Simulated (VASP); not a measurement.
Set up this calculation in VASP 6.6.1, as the native input.

```
Task                   : single point
Functional             : r2SCAN
Potentials or basis    : VASP PAW PBE potentials, release 64 (Rh_pv)
Cutoff                 : 550 eV
k mesh                 : 10 × 10 × 5
Occupations            : gaussian, width 0.5 eV
Spin                   : no spin polarisation
Dipole correction      : no
Further INCAR settings : ALGO = Normal; EDIFF = 1e-06; NBANDS = 22
```

Rh:

```
Rh
1.0
     2.73098    0.00000    0.00000
    -1.36549    2.36510    0.00000
     0.00000    0.00000    4.42849
Rh
2
Direct
  0.66667 0.33333 0.75000
  0.33333 0.66667 0.25000
```

This isn't the form of Rh at room conditions, which is fcc.

The input as run:

POSCAR

```
Rh
1.0
    2.7309790000      0.0000000000      0.0000000000
   -1.3654895000      2.3650971912      0.0000000000
    0.0000000000      0.0000000000      4.4284890000
Rh
2
Direct
    0.6666666667      0.3333333333      0.7500000000
    0.3333333333      0.6666666667      0.2500000000
```

INCAR.step1

```
SYSTEM = Rh
ALGO = Normal
EDIFF = 1E-5
ENCUT = 550
GGA = PE
GGA_COMPAT = .False.
ISMEAR = 0
LASPH = .True.
LCHARG = .False.
LREAL = .False.
LWAVE = .True.
NBANDS = 22
NELM = 120
PREC = Accurate
SIGMA = 0.5
```

INCAR.step2

```
SYSTEM = Rh
ALGO = Normal
EDIFF = 1E-6
ENCUT = 550
GGA_COMPAT = .False.
ISIF = 2
ISMEAR = 0
ISTART = 1
LASPH = .True.
LCHARG = .False.
LMIXTAU = .True.
LREAL = .False.
LWAVE = .False.
METAGGA = R2SCAN
NBANDS = 22
NELM = 120
PREC = Accurate
SIGMA = 0.5
```

KPOINTS

```
k-points
0
Gamma
  10 10 5
  0 0 0
```

Potentials or basis: VASP PAW PBE potentials, release 64 (Rh_pv).

Run with:

```sh
$ cat potpaw_PBE.64/Rh_pv/POTCAR > POTCAR
$ cp INCAR.step1 INCAR
$ mpirun -np 1 vasp_std > vasp.out
$ cp INCAR.step2 INCAR
$ mpirun -np 1 vasp_std > vasp.out
```

It gave:

```yaml
Pressure: -6.9 GPa
Band_gap_on_the_k_mesh: zero (bands 15 and 16 overlap by 2.22 eV)
```

Caveat: the cell stands under tension; so wide a smearing shifts energies and pressures; the PAW data sets were made with another functional, which shifts forces and pressure a little.

It took 96 s on 1 thread of Intel Xeon 8481C (shared host), peak memory 0.17 GiB.
